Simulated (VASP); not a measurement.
# MgZrH4 (P-43m) in VASP: single point with PBE

Aim: the single point of MgZrH4 with PBE.

Everything below comes from runs of VASP 6.6.1. Logs are shortened: lines on timing, memory, paths and dates and some standing lists are left out, and cuts for length are marked.

## Step 1: The cell of the first run

The structure is cubic, space group P-43m (No. 215). The conventional cell has a = 4.245 Å, b = 4.245 Å, c = 4.245 Å, α = 90.00°, β = 90.00°, γ = 90.00°. Within 2.4 Å of Mg (site symmetry -43m) lie 4 H at 1.78 Å. Zr (site symmetry -43m) has 4 H at 1.89 Å within 2.5 Å. Within 2.4 Å of H (site symmetry 3m) lie 1 Mg at 1.78 Å and 1 Zr at 1.89 Å.

The cell was generated, and may not be a known phase.

## Step 2: Single point, PBE

INCAR reads:

```
  PREC = Accurate
  ENCUT = 600
  EDIFF = 1E-6
  ISMEAR = 0
  SIGMA = 0.15
  LREAL = F
  LASPH = T
  NELM = 120
  ALGO = Normal
  ISIF = 2
  LWAVE = F
  LCHARG = T
  GGA = PE
  LELF = T
  LVHAR = T
  NBANDS = 18
  GGA_COMPAT = F
```

KPOINTS reads:

```
regular mesh
0
Gamma
  3 3 3
```

POSCAR reads:

```
MgZrH4
1.0
    4.2448085751      0.0000000000      0.0000000000
    0.0000000000      4.2448085751      0.0000000000
    0.0000000000      0.0000000000      4.2448085751
Mg Zr H
1 1 4
Direct
    0.5000000000      0.5000000000      0.5000000000
    0.0000000000      0.0000000000      0.0000000000
    0.7425123247      0.7425123247      0.7425123247
    0.2574876753      0.2574876753      0.7425123247
    0.2574876753      0.7425123247      0.2574876753
    0.7425123247      0.2574876753      0.2574876753
```

Potentials or basis: VASP PAW PBE potentials, release 64 (Mg, Zr_sv, H).

Launch:

```console
$ cat potpaw_PBE.64/Mg/POTCAR potpaw_PBE.64/Zr_sv/POTCAR potpaw_PBE.64/H/POTCAR > POTCAR
$ mpirun -np 1 vasp_std > vasp.out
```

OUTCAR:

```text
PREC = Accurate
   ENCUT = 600
   EDIFF = 1E-6
   ISMEAR = 0
   LREAL = F
   LASPH = T
   NELM = 120
   ISIF = 2
   GGA = PE

 ion  position               nearest neighbor table
   1  0.500  0.500  0.500-   3 1.78   4 1.78   5 1.78   6 1.78   2 3.68   2 3.68   2 3.68   2 3.68
                             2 3.68   2 3.68   2 3.68   2 3.68
   2  0.000  0.000  0.000-   3 1.89   4 1.89   5 1.89   6 1.89   1 3.68   1 3.68   1 3.68   1 3.68
                             1 3.68   1 3.68   1 3.68   1 3.68
   3  0.743  0.743  0.743-   1 1.78   2 1.89
   4  0.257  0.257  0.743-   1 1.78   2 1.89
   5  0.257  0.743  0.257-   1 1.78   2 1.89
   6  0.743  0.257  0.257-   1 1.78   2 1.89

  LATTYP: Found a simple cubic cell.
 ALAT       =     4.2448085751

  Lattice vectors:

 A1 = (   4.2448085751,   0.0000000000,   0.0000000000)
 A2 = (   0.0000000000,   4.2448085751,   0.0000000000)
 A3 = (   0.0000000000,   0.0000000000,   4.2448085751)

Analysis of symmetry for initial positions (statically):
=====================================================================
 Subroutine PRICEL returns:
 Original cell was already a primitive cell.

 Routine SETGRP: Setting up the symmetry group for a
 simple cubic supercell.

 Subroutine GETGRP returns: Found 24 space group operations
 (whereof 24 operations were pure point group operations)
 out of a pool of 48 trial point group operations.

The static configuration has the point symmetry T_d .

Analysis of symmetry for dynamics (positions and initial velocities):
=====================================================================
 Subroutine PRICEL returns:
 Original cell was already a primitive cell.

 Routine SETGRP: Setting up the symmetry group for a
 simple cubic supercell.

 Subroutine GETGRP returns: Found 24 space group operations
 (whereof 24 operations were pure point group operations)
 out of a pool of 48 trial point group operations.

The dynamic configuration has the point symmetry T_d .

 Subroutine INISYM returns: Found 24 space group operations
 (whereof 24 operations are pure point group operations),
 and found     1 'primitive' translations

----------------------------------------------------------------------------------------

                                     Primitive cell

  volume of cell :      76.4847

  direct lattice vectors                    reciprocal lattice vectors
     4.244808575  0.000000000  0.000000000     0.235581884  0.000000000  0.000000000
     0.000000000  4.244808575  0.000000000     0.000000000  0.235581884  0.000000000
     0.000000000  0.000000000  4.244808575     0.000000000  0.000000000  0.235581884

[... 77 lines left out ...]
   ISYM   =      2    0-nonsym 1-usesym 2-fastsym
   POTIM  = 0.5000    time-step for ionic-motion
   TEBEG  =    0.0;   TEEND  =   0.0 temperature during run
   PSTRESS=    0.0 pullay stress
   NELECT =      18.0000    total number of electrons
   NUPDOWN=      -1.0000    fix difference up-down
   EMIN   =  10.00;   EMAX   =-10.00  energy-range for DOS
   EFERMI =   0.00;   METHOD = LEGACY
   ISMEAR =     0;   SIGMA  =   0.15  broadening in eV -4-tet -1-fermi 0-gaus
   EFERMI_NEDOS =   21; number of points for ismear=-14 and -15
   IALGO  =     38    algorithm
   IMIX   =      4    mixing-type and parameters
     AMIX     =   0.40;   BMIX     =  1.00
     AMIX_MAG =   1.60;   BMIX_MAG =  1.00
  volume/ion in A,a.u.               =      12.75        86.02
  Fermi-wavevector in a.u.,A,eV,Ry     =   1.010743  1.910028 13.899740  1.021602
  Thomas-Fermi vector in A             =   2.143751
   LORBIT       =      0    0 simple, 1 ext, 2 COOP (PROOUT), +10 PAW based schemes
   GGA     = PE    functional components
   LHFCALC =     F    Hartree Fock is set to
   AEXX    =    0.0000 exact exchange contribution
   IVDW    =     0    specifies the selected vdW correction
   LEPSILON=     F    determine dielectric tensor
   LRPA    =     F    only Hartree local field effects (RPA)
 non-spin polarized calculation
 Gauss-broadening in eV      SIGMA  =   0.15
  energy-cutoff  :      600.00
  volume of cell :       76.48
 maximum number of plane-waves:      2562
 NGX is ok and might be reduce to    36

 number of electron      18.0000003 magnetization

 Free energy of the ion-electron system (eV)
  ---------------------------------------------------
  ext. energy  EPLUGINS =         0.00000000
  ---------------------------------------------------
  free energy    TOTEN  =       -22.13885834 eV

  energy without entropy =      -22.03136171  energy(sigma->0) =      -22.08511002

 E-fermi :   3.3870     XC(G=0):  -8.6293

 val. band max:        3.3473652206   @ k =   0.3333   0.3333   0.0000
 cond. band min:       3.4865579276   @ k =   0.3333   0.0000   0.0000
 fundamental gap:      0.1391927070
 Fermi energy:         3.3870041713

 k-point     1 :       0.0000    0.0000    0.0000
  band No.  band energies     occupation
      1     -46.1611      2.00000
      2     -24.2217      2.00000
      3     -24.2217      2.00000
      4     -24.2217      2.00000
      5      -4.6918      2.00000
      6      -0.2895      2.00000
[... 61 lines left out ...]
      5      -2.6272      2.00000
      6      -1.3774      2.00000
[... 10 lines left out ...]
     17       9.3363      0.00000
     18      12.4045      0.00000

------------------------ aborting loop because EDIFF is reached ----------------------------------------

  FORCE on cell =-STRESS in cart. coord.  units (eV):
  Direction    XX          YY          ZZ          XY          YZ          ZX
  --------------------------------------------------------------------------------------
  -------------------------------------------------------------------------------------
  Total       -0.1176817     -0.1176817     -0.1176817      0.0000000      0.0000000      0.0000000
  in kB       -2.4651596     -2.4651596     -2.4651596      0.0000000      0.0000000      0.0000000
  external PRESSURE =      -2.4651596 kB  Pullay stress =       0.0000000 kB

 VOLUME and BASIS-vectors are now :
 -----------------------------------------------------------------------------
  energy-cutoff  :      600.00
  volume of cell :       76.48
      direct lattice vectors                 reciprocal lattice vectors
     4.244808575  0.000000000  0.000000000     0.235581884  0.000000000  0.000000000
     0.000000000  4.244808575  0.000000000     0.000000000  0.235581884  0.000000000
     0.000000000  0.000000000  4.244808575     0.000000000  0.000000000  0.235581884

 POSITION                                       TOTAL-FORCE (eV/Angst)
 -----------------------------------------------------------------------------------
      2.12240      2.12240      2.12240        -0.000000     -0.000000      0.000000
      0.00000      0.00000      0.00000         0.000000     -0.000000      0.000000
      3.15182      3.15182      3.15182        -0.024504     -0.024504     -0.024504
      1.09299      1.09299      3.15182         0.024504      0.024504     -0.024504
      1.09299      3.15182      1.09299         0.024504     -0.024504      0.024504
      3.15182      1.09299      1.09299        -0.024504      0.024504      0.024504
 -----------------------------------------------------------------------------------
    total drift:                               -0.000000     -0.000000      0.000000

  FREE ENERGIE OF THE ION-ELECTRON SYSTEM (eV)
  ---------------------------------------------------
  free  energy   TOTEN  =       -22.1388583413 eV

  energy  without entropy=      -22.0313617052  energy(sigma->0) =      -22.08511002
```

OSZICAR:

```text
N       E                     dE             d eps       ncg     rms          rms(c)
DAV:   1     0.109300559786E+03    0.10930E+03   -0.84827E+03   144   0.973E+02
DAV:   2    -0.175365693652E+02   -0.12684E+03   -0.12246E+03   182   0.231E+02
DAV:   3    -0.245413822006E+02   -0.70048E+01   -0.69287E+01   260   0.462E+01
DAV:   4    -0.246104573406E+02   -0.69075E-01   -0.68945E-01   166   0.487E+00
DAV:   5    -0.246117129508E+02   -0.12556E-02   -0.12555E-02   214   0.499E-01    0.128E+01
DAV:   6    -0.225273287344E+02    0.20844E+01   -0.27717E+00   150   0.921E+00    0.498E+00
DAV:   7    -0.221534070521E+02    0.37392E+00   -0.77133E-01   186   0.417E+00    0.132E+00
DAV:   8    -0.221356766732E+02    0.17730E-01   -0.10668E-01   156   0.170E+00    0.449E-01
DAV:   9    -0.221390921080E+02   -0.34154E-02   -0.80687E-03   174   0.547E-01    0.133E-01
DAV:  10    -0.221388458613E+02    0.24625E-03   -0.59138E-04   158   0.158E-01    0.296E-02
DAV:  11    -0.221388561653E+02   -0.10304E-04   -0.80298E-05   190   0.466E-02    0.139E-02
DAV:  12    -0.221388583129E+02   -0.21476E-05   -0.99512E-06   164   0.186E-02    0.392E-03
DAV:  13    -0.221388583413E+02   -0.28415E-07   -0.50417E-07    88   0.439E-03
   1 F= -.22138858E+02 E0= -.22085110E+02  d E =-.107497E+00
```

stdout:

```text
POSCAR found type information on POSCAR MgZrH
 POSCAR found :  3 types and       6 ions
 scaLAPACK will be used
 LDA part: xc-table for (Slater+PW92), standard interpolation
 POSCAR, INCAR and KPOINTS ok, starting setup
 FFT: planning ... GRIDC
 FFT: planning ... GRID_SOFT
 FFT: planning ... GRID
 WAVECAR not read
 entering main loop
```

It took 10 s on 1 thread of AMD EPYC 7R13 (Zen 3), shared host; peak memory 0.17 GiB.

Results:

| Item | Value |
| --- | --- |
| Free energy | -22.1389 eV |
| Pressure | -0.2 GPa |
| Largest force | 0.042 eV/Å |
| Band gap on the k mesh | zero (bands 9 and 10 overlap by 0.90 eV) |

Forces on the atoms (eV/Å):
```
Mg   0.000  0.000  0.000
Zr   0.000  0.000  0.000
H   -0.025 -0.025 -0.025
H    0.025  0.025 -0.025
H    0.025 -0.025  0.025
H   -0.025  0.025  0.025
```

Caveat: the k points lie up to 0.49 Å⁻¹ apart, too coarse for converged energies and pressures of a metal.

The gap in the log of VASP goes by the Fermi energy; the results here count the filled bands.